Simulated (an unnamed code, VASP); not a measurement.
Two plane-wave programs on Al6W

```xyz
14
Lattice="3.8590 -3.4029 0.0000 3.8590 3.4029 0.0000 0.0000 0.0000 9.0970" Properties=species:S:1:pos:R:3 pbc="T T T"
Al    3.8590    2.5633    0.9467
Al    3.8590    2.5633    3.6018
Al    3.8590   -2.5633    8.1503
Al    3.8590   -2.5633    5.4952
Al    5.2424    1.9561    6.8228
Al    2.4755    1.9561    6.8228
Al    5.2424   -1.9561    2.2743
Al    2.4755   -1.9561    2.2743
Al    5.1967    0.0000    0.0000
Al    5.1967    0.0000    4.5485
Al    2.5212    0.0000    4.5485
Al    2.5212    0.0000    0.0000
W     3.8590    0.3338    2.2743
W     3.8590   -0.3338    6.8228
```

Alike in both runs: functional PBE; k mesh 6 × 6 × 4; occupations gaussian, width 0.1 eV; no spin polarisation.

The unnamed code relaxed the structure, and its values are those at the end. VASP's run is a single point on that final structure, the one shown.

|  | VASP | unnamed code |
| --- | --- | --- |
| version | VASP 6.6.1 | unnamed code |
| potentials or method | VASP PAW PBE potentials, release 64 (Al, W_sv) | scalar-relativistic, plane waves, PAW |
| plane-wave cutoff (eV) | 500 | 420 |
| valence electrons in the cell | 64 | 64 |

```csv
,VASP,unnamed code,unnamed code less VASP
gap on the k mesh at the Fermi level (eV),none,none,-
pressure (GPa),0.0,0.0,+0.03
rms of the force components (eV/Å),0.004,0.002,-0.0016
```

A gap of «none» marks a metal or a gap that the smearing closes.

Spin-orbit coupling is off throughout.

Cost of the runs:

- unnamed code: 63 s of wall time on 1 thread of an Intel Xeon 6975P-C (Granite Rapids), started by `dft run input.yaml --threads 1 --pin off --max-ram 2560MiB --backend cpu --events-out ev --progress --plain --runs-dir out`.

Each run was timed once on a shared host, so it is rough. The unnamed code's time covers its whole relaxation, of 5 steps. The unnamed code was a development build. These times show the scale of the cost.
